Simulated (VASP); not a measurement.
# VRu (Pm-3m) in VASP: notebook

Runs on VRu. Level: LDA. Tasks: relaxation of cell and atoms.

Everything below comes from runs of VASP 6.6.1. Logs are shortened: lines on timing, memory, paths and dates and some standing lists are left out, and cuts for length are marked.

## Step 1: The cell of the first run

It takes space group Pm-3m (No. 221, cubic). Conventional cell: a = 3.000 Å, b = 3.000 Å, c = 3.000 Å, α = 90.00°, β = 90.00°, γ = 90.00°. Within 3.4 Å of V (site symmetry m-3m) lie 8 Ru at 2.60 Å and 6 V at 3.00 Å. Ru (site symmetry m-3m) has 8 V at 2.60 Å and 6 Ru at 3.00 Å within 3.4 Å.

## Step 2: Relaxation of cell and atoms, LDA

The input, INCAR:

```
SYSTEM = VRu
PREC = Accurate
ENCUT = 500
EDIFF = 1E-7
ISMEAR = 0
SIGMA = 0.1
LREAL = .FALSE.
LASPH = .TRUE.
NELM = 120
ALGO = Normal
ISIF = 3
LWAVE = .FALSE.
LCHARG = .FALSE.
IBRION = 2
NSW = 100
EDIFFG = -0.05
GGA_COMPAT = .FALSE.
NELMIN = 4
```

The input, KPOINTS:

```
Automatic mesh
0
G
  6 6 6
  0 0 0
```

The input, POSCAR:

```
VRu
1.0
    3.0000000000      0.0000000000      0.0000000000
    0.0000000000      3.0000000000      0.0000000000
    0.0000000000      0.0000000000      3.0000000000
V Ru
1 1
Direct
    0.5000000000      0.5000000000      0.5000000000
    0.0000000000      0.0000000000      0.0000000000
```

Potentials or basis: VASP PAW LDA potentials, release 64 (V_sv, Ru_pv).

Launch:

```
$ cat potpaw_LDA.64/V_sv/POTCAR potpaw_LDA.64/Ru_pv/POTCAR > POTCAR
$ mpirun -np 1 vasp_std > vasp.out
```

OUTCAR:

```text
SYSTEM = VRu
   PREC = Accurate
   ENCUT = 500
   EDIFF = 1E-7
   ISMEAR = 0
   LREAL = .FALSE.
   LASPH = .TRUE.
   NELM = 120
   ISIF = 3
   IBRION = 2
   NSW = 100
   EDIFFG = -0.05
   NELMIN = 4

 ion  position               nearest neighbor table
   1  0.500  0.500  0.500-   2 2.60   2 2.60   2 2.60   2 2.60   2 2.60   2 2.60   2 2.60   2 2.60

   2  0.000  0.000  0.000-   1 2.60   1 2.60   1 2.60   1 2.60   1 2.60   1 2.60   1 2.60   1 2.60

  LATTYP: Found a simple cubic cell.
 ALAT       =     3.0000000000

  Lattice vectors:

 A1 = (   3.0000000000,   0.0000000000,   0.0000000000)
 A2 = (   0.0000000000,   3.0000000000,   0.0000000000)
 A3 = (   0.0000000000,   0.0000000000,   3.0000000000)

Analysis of symmetry for initial positions (statically):
=====================================================================
 Subroutine PRICEL returns:
 Original cell was already a primitive cell.

 Routine SETGRP: Setting up the symmetry group for a
 simple cubic supercell.

 Subroutine GETGRP returns: Found 48 space group operations
 (whereof 48 operations were pure point group operations)
 out of a pool of 48 trial point group operations.

The static configuration has the point symmetry O_h .

Analysis of symmetry for dynamics (positions and initial velocities):
=====================================================================
 Subroutine PRICEL returns:
 Original cell was already a primitive cell.

 Routine SETGRP: Setting up the symmetry group for a
 simple cubic supercell.

 Subroutine GETGRP returns: Found 48 space group operations
 (whereof 48 operations were pure point group operations)
 out of a pool of 48 trial point group operations.

The dynamic configuration has the point symmetry O_h .

 Subroutine INISYM returns: Found 48 space group operations
 (whereof 48 operations are pure point group operations),
 and found     1 'primitive' translations

----------------------------------------------------------------------------------------

                                     Primitive cell

  volume of cell :      27.0000

  direct lattice vectors                    reciprocal lattice vectors
     3.000000000  0.000000000  0.000000000     0.333333333  0.000000000  0.000000000
     0.000000000  3.000000000  0.000000000     0.000000000  0.333333333  0.000000000
     0.000000000  0.000000000  3.000000000     0.000000000  0.000000000  0.333333333

  length of vectors
     3.000000000  3.000000000  3.000000000     0.333333333  0.333333333  0.333333333

  position of ions in fractional coordinates (direct lattice)
     0.500000000  0.500000000  0.500000000
     0.000000000  0.000000000  0.000000000

  ion indices of the primitive-cell ions
   primitive index   ion index
                 1           1
                 2           2

----------------------------------------------------------------------------------------

 KPOINTS: Automatic mesh

Automatic generation of k-mesh.
 Grid dimensions read from file:
 generate k-points for:    6    6    6

 Generating k-lattice:

  Cartesian coordinates                     Fractional coordinates (reciprocal lattice)
     0.055555556  0.000000000  0.000000000     0.166666667  0.000000000  0.000000000
     0.000000000  0.055555556  0.000000000     0.000000000  0.166666667  0.000000000
     0.000000000  0.000000000  0.055555556     0.000000000  0.000000000  0.166666667

  Length of vectors
     0.055555556  0.055555556  0.055555556

  Shift w.r.t. Gamma in fractional coordinates (k-lattice)
     0.000000000  0.000000000  0.000000000

 Subroutine IBZKPT returns following result:
 ===========================================

 Found     20 irreducible k-points:

 Following reciprocal coordinates:
            Coordinates               Weight
  0.000000  0.000000  0.000000      1.000000
  0.166667  0.000000  0.000000      6.000000
  0.333333  0.000000  0.000000      6.000000
  0.500000  0.000000  0.000000      3.000000
  0.166667  0.166667  0.000000     12.000000
  0.333333  0.166667  0.000000     24.000000
[... 12 lines left out ...]
  0.500000  0.500000  0.333333      6.000000
  0.500000  0.500000  0.500000      1.000000
   k-points           NKPTS =     20   k-points in BZ     NKDIM =     20   number of bands    NBANDS=     17
   number of dos      NEDOS =    301   number of ions     NIONS =      2
   total plane-waves  NPLWV =  13824
   dimension x,y,z NGX =    24 NGY =   24 NGZ =   24
   dimension x,y,z NGXF=    48 NGYF=   48 NGZF=   48
   ions per type =               1   1
   NGX,Y,Z   is equivalent  to a cutoff of  13.30, 13.30, 13.30 a.u.
   NGXF,Y,Z  is equivalent  to a cutoff of  26.60, 26.60, 26.60 a.u.
 SYSTEM =  VRu
   PREC   = accura    normal or accurate (medium, high low for compatibility)
   ISTART =      0    job   : 0-new  1-cont  2-samecut
   ICHARG =      2    charge: 1-file 2-atom 10-const
   ISPIN  =      1    spin polarized calculation?
   LNONCOLLINEAR =      F non collinear calculations
   LSORBIT =      F    spin-orbit coupling
   LASPH  =      T    aspherical Exc in radial PAW
   ENCUT  =  500.0 eV  36.75 Ry    6.06 a.u.   5.47  5.47  5.47*2*pi/ulx,y,z
   NELM   =    120;   NELMIN=  4; NELMDL= -5     # of ELM steps
   EDIFF  = 0.1E-06   stopping-criterion for ELM
   LREAL  =      F    real-space projection
   EDIFFG = -.5E-01   stopping-criterion for IOM
   NSW    =    100    number of steps for IOM
   IBRION =      2    ionic relax: 0-MD 1-quasi-New 2-CG
   NFREE  =      1    steps in history (QN), initial steepest desc. (CG)
   ISIF   =      3    stress and relaxation
   ISYM   =      2    0-nonsym 1-usesym 2-fastsym
   POTIM  = 0.5000    time-step for ionic-motion
   TEBEG  =    0.0;   TEEND  =   0.0 temperature during run
   PSTRESS=    0.0 pullay stress
   NELECT =      27.0000    total number of electrons
   NUPDOWN=      -1.0000    fix difference up-down
   EMIN   =  10.00;   EMAX   =-10.00  energy-range for DOS
   EFERMI =   0.00;   METHOD = LEGACY
   ISMEAR =     0;   SIGMA  =   0.10  broadening in eV -4-tet -1-fermi 0-gaus
   EFERMI_NEDOS =   21; number of points for ismear=-14 and -15
   IALGO  =     38    algorithm
   IMIX   =      4    mixing-type and parameters
     AMIX     =   0.40;   BMIX     =  1.00
     AMIX_MAG =   1.60;   BMIX_MAG =  1.00
  volume/ion in A,a.u.               =      13.50        91.10
  Fermi-wavevector in a.u.,A,eV,Ry     =   1.637099  3.093668 36.464862  2.680092
  Thomas-Fermi vector in A             =   2.728295
   LORBIT       =      0    0 simple, 1 ext, 2 COOP (PROOUT), +10 PAW based schemes
   GGA     = CA    functional components
   LHFCALC =     F    Hartree Fock is set to
   AEXX    =    0.0000 exact exchange contribution
   IVDW    =     0    specifies the selected vdW correction
   LEPSILON=     F    determine dielectric tensor
   LRPA    =     F    only Hartree local field effects (RPA)
 conjugate gradient relaxation of ions
 non-spin polarized calculation
 Gauss-broadening in eV      SIGMA  =   0.10
  energy-cutoff  :      500.00
  volume of cell :       27.00
 maximum number of plane-waves:       700
 NGX is ok and might be reduce to    24

--------------------------------------- Ionic step        1  -------------------------------------------

 number of electron      26.9999990 magnetization

 Free energy of the ion-electron system (eV)
  ---------------------------------------------------
  ext. energy  EPLUGINS =         0.00000000
  ---------------------------------------------------
  free energy    TOTEN  =       -21.01129197 eV

  energy without entropy =      -20.99486040  energy(sigma->0) =      -21.00307619

------------------------ aborting loop because EDIFF is reached ----------------------------------------

  FORCE on cell =-STRESS in cart. coord.  units (eV):
  Direction    XX          YY          ZZ          XY          YZ          ZX
  --------------------------------------------------------------------------------------
  -------------------------------------------------------------------------------------
  Total       -2.2224470     -2.2224470     -2.2224470     -0.0000000      0.0000000     -0.0000000
  in kB     -131.8797845   -131.8797845   -131.8797845     -0.0000000      0.0000000     -0.0000000
  external PRESSURE =    -131.8797845 kB  Pullay stress =       0.0000000 kB

 VOLUME and BASIS-vectors are now :
 -----------------------------------------------------------------------------
  energy-cutoff  :      500.00
  volume of cell :       27.00
      direct lattice vectors                 reciprocal lattice vectors
     3.000000000  0.000000000  0.000000000     0.333333333  0.000000000  0.000000000
     0.000000000  3.000000000  0.000000000     0.000000000  0.333333333  0.000000000
     0.000000000  0.000000000  3.000000000     0.000000000  0.000000000  0.333333333
[... 37 lines left out ...]
 POSITION                                       TOTAL-FORCE (eV/Angst)
 -----------------------------------------------------------------------------------
      1.41959      1.41959      1.41959        -0.000000      0.000000      0.000000
      0.00000      0.00000      0.00000         0.000000      0.000000      0.000000
 -----------------------------------------------------------------------------------
    total drift:                                0.000000      0.000000     -0.000000

  FREE ENERGIE OF THE ION-ELECTRON SYSTEM (eV)
  ---------------------------------------------------
  free  energy   TOTEN  =       -20.7235927040 eV

  energy  without entropy=      -20.7072590929  energy(sigma->0) =      -20.71542590

--------------------------------------- Ionic step        3  -------------------------------------------

 number of electron      27.0000006 magnetization

 Free energy of the ion-electron system (eV)
  ---------------------------------------------------
  ext. energy  EPLUGINS =         0.00000000
  ---------------------------------------------------
  free energy    TOTEN  =       -21.06799446 eV

  energy without entropy =      -21.05214793  energy(sigma->0) =      -21.06007120

 E-fermi :  12.5760     XC(G=0): -14.1159

 val. band max:       12.5667285571   @ k =   0.5000   0.1667   0.1667
 cond. band min:      12.6282975579   @ k =   0.3333   0.1667   0.1667
 fundamental gap:      0.0615690008
 Fermi energy:        12.5760202669

 k-point     1 :       0.0000    0.0000    0.0000
  band No.  band energies     occupation
      1     -51.4370      2.00000
      2     -30.5553      2.00000
      3     -30.5553      2.00000
      4     -30.5553      2.00000
      5     -25.5842      2.00000
      6     -25.5842      2.00000
[... 9 lines left out ...]
     16      14.9826      0.00000
     17      14.9826      0.00000
[... 400 lines left out ...]
 POSITION                                       TOTAL-FORCE (eV/Angst)
 -----------------------------------------------------------------------------------
      1.47620      1.47620      1.47620        -0.000000      0.000000      0.000000
      0.00000      0.00000      0.00000         0.000000      0.000000      0.000000
 -----------------------------------------------------------------------------------
    total drift:                                0.000000      0.000000     -0.000000

  FREE ENERGIE OF THE ION-ELECTRON SYSTEM (eV)
  ---------------------------------------------------
  free  energy   TOTEN  =       -21.0679944635 eV

  energy  without entropy=      -21.0521479270  energy(sigma->0) =      -21.06007120

 reached required accuracy - stopping structural energy minimisation
```

Wall time 26 s (1 thread of Intel Xeon 8481C, shared host); peak memory 0.13 GiB.

Results:

| Property | Result |
| --- | --- |
| Free energy | -21.0680 eV |
| Relaxed volume | 12.87 Å³/atom |
| Relaxed cell | a = 2.952 Å, b = 2.952 Å, c = 2.952 Å, α = 90.00°, β = 90.00°, γ = 90.00° |
| Space group after relaxing (to 0.1 Å) | Pm-3m (No. 221) |
| Energy gained by relaxing | 28.4 meV/atom |
| Ionic steps | 3 |
| Pressure after relaxing | -0.6 GPa |
| Band gap on the k mesh | zero (an odd number of electrons rules out a gap without spin polarisation) |

The path:
```csv
step,energy change (eV),largest force (eV/Å),pressure (GPa),volume (Å³)
1,0.0000,0.0000,-13.19,27.00
2,0.2877,0.0000,43.83,22.89
3,-0.0567,0.0000,-0.62,25.74
```

Final structure:
```
CELL_PARAMETERS angstrom
2.95240 0.00000 0.00000
0.00000 2.95240 0.00000
0.00000 0.00000 2.95240
ATOMIC_POSITIONS crystal
V 0.50000 0.50000 0.50000
Ru 0.00000 0.00000 0.00000
```

Levels at points of the mesh, in eV from the Fermi level:
```
           k point  band 9  band 10  band 11  band 12  band 13  band 14  band 15  band 16  band 17
(0.00, 0.00, 0.00)   -6.08    -6.08    -2.23    -2.23    -2.23     0.67     0.67     2.41     2.41
(0.50, 0.00, 0.00)   -4.32    -3.88    -2.40    -2.40    -1.99    -0.96    -0.40    -0.40     0.71
(0.50, 0.50, 0.00)   -5.75    -4.01    -4.01     0.19     0.34     0.93     0.97     0.97     1.62
(0.50, 0.50, 0.50)   -4.42    -4.42    -2.26    -2.26    -2.26     0.28     0.28     1.70     1.70
```

[end of part 1 of 2]

The gap in the log of VASP goes by the Fermi energy; the results here count the filled bands.